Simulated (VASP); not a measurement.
## MnO2: single point with PBE+U

MnO2:

```xyz
12
Lattice="9.3200 0.0000 0.0000 0.0000 2.8500 0.0000 0.0000 0.0000 4.4600" Properties=species:S:1:pos:R:3 pbc="T T T"
Mn    5.9648    0.7125    2.1408
Mn    3.3552    2.1375    2.3192
Mn    1.3048    0.7125    0.0892
Mn    8.0152    2.1375    4.3708
O     4.9862    2.1375    1.2934
O     4.3338    0.7125    3.1666
O     0.3262    2.1375    0.9366
O     8.9938    0.7125    3.5234
O     7.3162    0.7125    0.8474
O     2.0038    2.1375    3.6126
O     2.6562    0.7125    1.3826
O     6.6638    2.1375    3.0774
```

```
Program                : VASP 6.6.1
Task                   : single point
Functional             : PBE
Potentials or basis    : VASP PAW PBE potentials, release 64 (Mn_pv, O)
Cutoff                 : 800 eV
k mesh                 : 2 × 6 × 4
Occupations            : fermi-dirac, width 0.05 eV
Spin                   : collinear spin
Starting moments       : [4.5, 0.0, 0.0, 0.0, 0.0, 0.0, 0.0, 0.0, 0.0, 0.0, 0.0, 0.0] μB
Hubbard terms          : Mn d U = 3.9 eV
Dipole correction      : no
Second try             : not_converged
Further INCAR settings : ALGO = All; EDIFF = 1e-06; NBANDS = 66
```

| Quantity | Value |
| --- | --- |
| Pressure | 11.3 GPa |
| Largest force | 2.298 eV/Å |
| Band gap on the k mesh | 1.54 eV (least direct gap 1.59 eV) |
| Net moment | 0.00 μB per cell |
| Site moments | Mn +3.03, +0.95, -3.03, -0.95; O -0.07, -0.13, +0.07, +0.13, -0.03, +0.02, +0.03, -0.02 μB |
| Valence electrons inside the program's atomic spheres | Mn 11.73, 11.75 (each value once); O 4.99, 5.08 (each value once) |

Forces in eV/Å, atoms in the order of the input:
```
Mn  -2.225  0.000 -0.541
Mn   2.190  0.000  0.697
Mn  -2.224  0.000  0.541
Mn   2.191  0.000 -0.695
O    0.267  0.000 -0.602
O   -0.491  0.000  0.482
O    0.268  0.000  0.601
O   -0.489  0.000 -0.484
O   -0.583  0.000  0.521
O    0.840  0.000 -0.869
O   -0.584  0.000 -0.521
O    0.839  0.000  0.869
```

Stress tensor (GPa, compression positive):
```
 6.01  0.00  0.00
 0.00 14.29  0.00
 0.00  0.00 13.64
```

Levels at points of the mesh, in eV from the valence-band top:
Spin up:
```csv
k point,band 47,band 48,band 49,band 50,band 51,band 52,band 53,band 54
"(0.00, 0.00, 0.00)",-0.73,-0.59,-0.35,0.00,1.59,1.97,2.11,2.68
"(0.50, 0.00, 0.00)",-0.76,-0.68,-0.40,-0.28,1.54,2.09,2.14,2.67
"(0.00, 0.50, 0.00)",-1.31,-1.21,-0.61,-0.56,1.72,2.07,2.10,2.51
"(0.50, 0.50, 0.00)",-1.36,-1.23,-0.59,-0.52,1.71,2.03,2.09,2.56
"(0.00, 0.00, 0.50)",-1.05,-0.93,-0.81,-0.19,1.67,2.09,2.10,2.65
"(0.50, 0.00, 0.50)",-1.02,-0.69,-0.45,-0.38,1.67,2.08,2.23,2.37
"(0.00, 0.50, 0.50)",-0.96,-0.90,-0.85,-0.84,1.69,2.12,2.16,2.49
"(0.50, 0.50, 0.50)",-0.96,-0.94,-0.83,-0.82,1.74,2.07,2.15,2.48
```
Spin down:
| k point | band 47 | band 48 | band 49 | band 50 | band 51 | band 52 | band 53 | band 54 |
| --- | --- | --- | --- | --- | --- | --- | --- | --- |
| (0.00, 0.00, 0.00) | -0.73 | -0.59 | -0.35 | 0.00 | 1.59 | 1.97 | 2.11 | 2.68 |
| (0.50, 0.00, 0.00) | -0.76 | -0.68 | -0.40 | -0.28 | 1.54 | 2.10 | 2.14 | 2.67 |
| (0.00, 0.50, 0.00) | -1.31 | -1.21 | -0.61 | -0.56 | 1.72 | 2.07 | 2.11 | 2.51 |
| (0.50, 0.50, 0.00) | -1.36 | -1.23 | -0.59 | -0.52 | 1.71 | 2.03 | 2.09 | 2.56 |
| (0.00, 0.00, 0.50) | -1.05 | -0.93 | -0.81 | -0.19 | 1.67 | 2.09 | 2.10 | 2.65 |
| (0.50, 0.00, 0.50) | -1.02 | -0.69 | -0.45 | -0.38 | 1.68 | 2.08 | 2.23 | 2.38 |
| (0.00, 0.50, 0.50) | -0.96 | -0.90 | -0.85 | -0.84 | 1.69 | 2.12 | 2.16 | 2.49 |
| (0.50, 0.50, 0.50) | -0.96 | -0.94 | -0.83 | -0.82 | 1.74 | 2.08 | 2.15 | 2.48 |

Eigenvalues of the final occupation matrices:
```
    site  spin  trace               eigenvalues
site 1 d     1   3.94  0.52 0.54 0.96 0.96 0.96
site 1 d     2   0.97  0.08 0.10 0.12 0.32 0.35
site 2 d     1   2.94  0.13 0.42 0.46 0.96 0.96
site 2 d     2   2.00  0.13 0.14 0.38 0.41 0.95
site 3 d     1   0.97  0.08 0.10 0.12 0.32 0.35
site 3 d     2   3.94  0.52 0.54 0.96 0.96 0.96
site 4 d     1   2.00  0.13 0.14 0.38 0.41 0.95
site 4 d     2   2.94  0.13 0.42 0.46 0.96 0.96
```

Wall time 8.7 min on 4 MPI ranks on AMD EPYC 9R45 96-Core Processor (Zen 5), on a shared host, peak memory 1.3 GiB a rank.

Caveat: the stress differs along the axes, from 6 to 14 GPa; forces of over 1 eV/Å act on the atoms, so gaps and moduli don't describe the material at rest. A k mesh can miss the band edges.
